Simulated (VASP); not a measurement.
A run of VASP 6.6.1 is set up as follows.

Contents of INCAR:

```
ALGO     = Normal         # electronic algorithm
EDIFF    = 1E-6           # SCF threshold, eV
ENCUT    = 520            # plane-wave cutoff, eV
GGA      = PE             # functional
ISIF     = 2              # what is computed and relaxed
ISMEAR   = 0              # smearing method
LASPH    = T              # aspherical terms in the spheres
LCHARG   = T              # write CHGCAR
LELF     = T              # ELF
LREAL    = F              # projectors in reciprocal space
LVHAR    = T            
LWAVE    = F              # write WAVECAR
NBANDS   = 32             # bands
NELM     = 60             # most SCF steps
PREC     = Accurate       # precision mode
SIGMA    = 0.15           # smearing width, eV
```

The input KPOINTS:

```
k-points
0
Gamma
  18 18 18
```

Contents of POSCAR:

```
VN2
1.0
   -2.2140383804      2.2140383804      2.3499157374
    2.2140383804     -2.2140383804      2.3499157374
    2.2140383804      2.2140383804     -2.3499157374
V N
2 4
Direct
    0.2500000000      0.2500000000      0.0000000000
    0.7500000000      0.7500000000      0.0000000000
    0.1135731475      0.6135731475      0.7271462950
    0.6135731475      0.8864268525      0.5000000000
    0.8864268525      0.3864268525      0.2728537050
    0.3864268525      0.1135731475      0.5000000000
```

Potentials or basis: VASP PAW PBE potentials, release 64 (V_sv, N).

Run with:

```sh
$ cat potpaw_PBE.64/V_sv/POTCAR potpaw_PBE.64/N/POTCAR > POTCAR
$ mpirun -np 1 vasp_std > vasp.out
```

Problem. Predict the band gap on the k mesh.

Solution. Zero (band 23 reaches 11.38 eV, above the bottom of band 24 at 11.06 eV).

Problem. What does it give for the largest force?

Solution. 0.246 eV/Å.

Stress tensor (GPa, compression positive):
```
-19.01   0.00   0.00
  0.00 -19.01   0.00
  0.00   0.00  34.86
```

Caveat: the run has no spin polarisation.

Run time: the PBE single point behind this (6 atoms in its input) took 27 min on one MPI rank of Intel Xeon 8259CL. The host was shared with other jobs.
